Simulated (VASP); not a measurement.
CdAg, 2 atoms in the cell. It takes space group Pm-3m (No. 221, cubic). Conventional cell: a = 3.327 Å, b = 3.327 Å, c = 3.327 Å, α = 90.00°, β = 90.00°, γ = 90.00°. Cd (site symmetry m-3m) has 8 Ag at 2.88 Å and 6 Cd at 3.33 Å within 3.8 Å. Ag (site symmetry m-3m) has 8 Cd at 2.88 Å and 6 Ag at 3.33 Å within 3.8 Å. 

| Quantity | Value |
| --- | --- |
| Program | VASP 6.6.1 |
| Task | single point |
| Functional | PBE |
| Dispersion | D3(BJ) |
| Potentials or basis | VASP PAW PBE potentials, release 64 (Cd, Ag) |
| Cutoff | 520 eV |
| k mesh | 12 × 12 × 12 |
| Occupations | gaussian, width 0.1 eV |
| Spin | no spin polarisation |
| Dipole correction | no |
| Further INCAR settings | ALGO = Normal; EDIFF = 1e-06; NBANDS = 18 |

Potentials or basis: VASP PAW PBE potentials, release 64 (Cd, Ag).

Run with:

```console
$ cat potpaw_PBE.64/Cd/POTCAR potpaw_PBE.64/Ag/POTCAR > POTCAR
$ mpirun -np 1 vasp_std > vasp.out
```

Hardware: 1 thread of Intel(R) Xeon(R) Platinum 8488C (Sapphire Rapids) (shared host).

Question: Estimate the wall time of this run.

Answer: Wall time 33 s on 1 thread of Intel(R) Xeon(R) Platinum 8488C (Sapphire Rapids) (shared host), peak memory 0.21 GiB. Counts: scf iterations 12, k points 84.
